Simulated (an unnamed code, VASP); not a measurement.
## Two plane-wave programs on CaIr2

```
Ca Ir
1.0
     0.00000    3.75006    3.75006
     3.75006    0.00000    3.75006
     3.75006    3.75006    0.00000
Ca Ir
2 4
Direct
  0.25000 0.25000 0.25000
  0.00000 0.00000 0.00000
  0.62500 0.62500 0.62500
  0.12500 0.62500 0.62500
  0.62500 0.12500 0.62500
  0.62500 0.62500 0.12500
```

Alike in both runs: functional r2SCAN; dispersion rVV10; k mesh 6 × 6 × 6; occupations methfessel-paxton of order 1, width 0.15 eV; no spin polarisation.

The unnamed code relaxed the structure, and its values are those at the end. VASP's run is a single point on that final structure, the one shown.

|  | VASP | unnamed code |
| --- | --- | --- |
| version | VASP 6.6.1 | unnamed code |
| potentials or method | VASP PAW PBE potentials, release 64 (Ca_sv, Ir_sv_GW), cutoff 620 eV | plane waves, PAW |
| valence electrons in the cell | 88 | 88 |

|  | VASP | unnamed code | unnamed code less VASP |
| --- | --- | --- | --- |
| pressure (GPa) | 0.2 | 0.0 | -0.24 |

VASP's potentials were made for PBE, not for r2SCAN.

Neither program's run includes spin-orbit coupling.
